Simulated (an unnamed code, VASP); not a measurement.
Si8BC8N: VASP beside the unnamed code

INCAR

```
PREC = Accurate ; ENCUT = 520
EDIFF = 1E-6 ; ISMEAR = -1
SIGMA = 0.3447 ; LREAL = Auto
LASPH = True ; NELM = 100
ALGO = Fast ; ISIF = 2
LWAVE = False ; LCHARG = False
GGA = PE ; NBANDS = 51
```

Contents of KPOINTS:

```
Automatic mesh
0
Gamma
  4 4 4
```

The input POSCAR:

```
Si8BC8N
1.0
    5.5858750000     -0.1133160000     -0.0411110000
   -0.1133160000      5.7189320000     -0.0113280000
   -0.0411110000     -0.0113280000      6.0730380000
Si C B N
8 8 1 1
Direct
    0.7218546331      0.7398516713      0.7508251072
    0.3736379457      0.1054778599      0.1193438229
    0.9667231683      0.1460230711      0.3751601203
    0.4760253619      0.2997870553      0.6373599973
    0.6024153134      0.6781945273      0.3092492896
    0.1477790986      0.4842802750      0.7252636221
    0.0985891272      0.7526626306      0.0836797182
    0.8724939552      0.3947984671      0.0590005360
    0.7543482447      0.9896048419      0.5818327937
    0.8749891406      0.9140664470      0.2003443403
    0.7269384774      0.0704343285      0.0486119328
    0.1456346941      0.2160866684      0.8863950697
    0.3014563619      0.8623626851      0.9044113838
    0.2921896433      0.1097944398      0.4267666250
    0.3173029058      0.8119103110      0.6948330380
    0.7553740952      0.1810346294      0.8602917530
    0.4775077873      0.9959993908      0.5814385313
    0.7016610175      0.5240937991      0.5319101801
```

Input for the unnamed code:

```yaml
crystal:
  lattice:
    - [5.585875, -0.113316, -0.041111]
    - [-0.113316, 5.718932, -0.011328]
    - [-0.041111, -0.011328, 6.073038]
  atoms:
    - { symbol: Si, position: [0.7218546331, 0.7398516713, 0.7508251072] }
    - { symbol: Si, position: [0.3736379457, 0.1054778599, 0.1193438229] }
    - { symbol: Si, position: [0.9667231683, 0.1460230711, 0.3751601203] }
    - { symbol: Si, position: [0.4760253619, 0.2997870553, 0.6373599973] }
    - { symbol: Si, position: [0.6024153134, 0.6781945273, 0.3092492896] }
    - { symbol: Si, position: [0.1477790986, 0.484280275, 0.7252636221] }
    - { symbol: Si, position: [0.0985891272, 0.7526626306, 0.0836797182] }
    - { symbol: Si, position: [0.8724939552, 0.3947984671, 0.059000536] }
    - { symbol: C, position: [0.7543482447, 0.9896048419, 0.5818327937] }
    - { symbol: C, position: [0.8749891406, 0.914066447, 0.2003443403] }
    - { symbol: C, position: [0.7269384774, 0.0704343285, 0.0486119328] }
    - { symbol: C, position: [0.1456346941, 0.2160866684, 0.8863950697] }
    - { symbol: C, position: [0.3014563619, 0.8623626851, 0.9044113838] }
    - { symbol: C, position: [0.2921896433, 0.1097944398, 0.426766625] }
    - { symbol: C, position: [0.3173029058, 0.811910311, 0.694833038] }
    - { symbol: C, position: [0.7553740952, 0.1810346294, 0.860291753] }
    - { symbol: B, position: [0.4775077873, 0.9959993908, 0.5814385313] }
    - { symbol: "N", position: [0.7016610175, 0.5240937991, 0.5319101801] }
basis:
  ecutwfc: 420
kpoints:
  mp_grid: { grid: [4, 4, 4] }
hamiltonian:
  xc: pbe
scf:
  occupations: { method: fermi_dirac, width: 0.3447 }
output:
  forces: true
  stress: true
  eigenvalues: true
  populations: true
  write_density: true
  write_potential: true
  elf: true
  volumetric_format: npy
```

Alike in both runs: task single point; functional PBE; k mesh 4 × 4 × 4; occupations fermi-dirac, width 0.3447 eV; no spin polarisation.

```csv
,VASP,unnamed code
version,VASP 6.6.1,unnamed code
potentials or method,"VASP PAW PBE potentials, release 64 (Si, C, B, N)","scalar-relativistic, plane waves, PAW"
plane-wave cutoff (eV),520,420
valence electrons in the cell,72,72
```

```tsv
	VASP	unnamed code	unnamed code less VASP
gap on the k mesh at the Fermi level (eV)	none	none	-
rms of the force components (eV/Å)	2.174	2.166	-0.0076
```

Atom by atom the forces differ by 0.020 eV/Å (rms over components). A gap of «none» marks a metal or a gap that the smearing closes.

Cost of the runs:

- unnamed code: 31 s of wall time on 2 threads of an Arm Neoverse V1, started by `dft run input.yaml --threads 2 --pin off --max-ram 5120MiB --backend cpu --events-out ev --progress --plain --runs-dir out`.

Each time is that of a single run on a shared host, so it is rough. A time includes anything else that the run computed. The unnamed code was a development build. These times show the scale of the cost.
